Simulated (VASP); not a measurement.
Input of a VASP 6.6.1 run:

The input INCAR:

```
PREC = Accurate
ENCUT = 500
EDIFF = 1E-6
ISMEAR = 0
SIGMA = 0.1
LREAL = F
LASPH = T
NELM = 120
ALGO = Normal
ISIF = 2
LWAVE = F
LCHARG = F
GGA = PE
NBANDS = 19
GGA_COMPAT = F
```

KPOINTS

```
regular mesh
0
Gamma
  4 4 4
```

POSCAR

```
Al3In
1.0
    0.0000000000      3.4188555869      3.4188555869
    3.4188555869      0.0000000000      3.4188555869
    3.4188555869      3.4188555869      0.0000000000
Al In
3 1
Direct
    0.5000000000      0.5000000000      0.5000000000
    0.2500000000      0.2500000000      0.2500000000
    0.7500000000      0.7500000000      0.7500000000
    0.0000000000      0.0000000000      0.0000000000
```

Potentials or basis: VASP PAW PBE potentials, release 64 (Al, In_d).

Launch:

```sh
$ cat potpaw_PBE.64/Al/POTCAR potpaw_PBE.64/In_d/POTCAR > POTCAR
$ mpirun -np 1 vasp_std > vasp.out
```

**Question.** Estimate the pressure.

**Answer.** -0.3 GPa.

**Question.** What does it give for the band gap on the k mesh?

**Answer.** Zero (bands 11 and 12 overlap by 2.09 eV).

Caveat: the k points lie up to 0.40 Å⁻¹ apart, too coarse for converged energies and pressures of a metal; spin-orbit coupling is left out, which moves the levels of the heavy elements.

Timing: a run of the PBE single point behind this (4 atoms in its input) took 7.4 s of wall time on one MPI rank of Intel Xeon 8481C. The host was shared with other jobs.
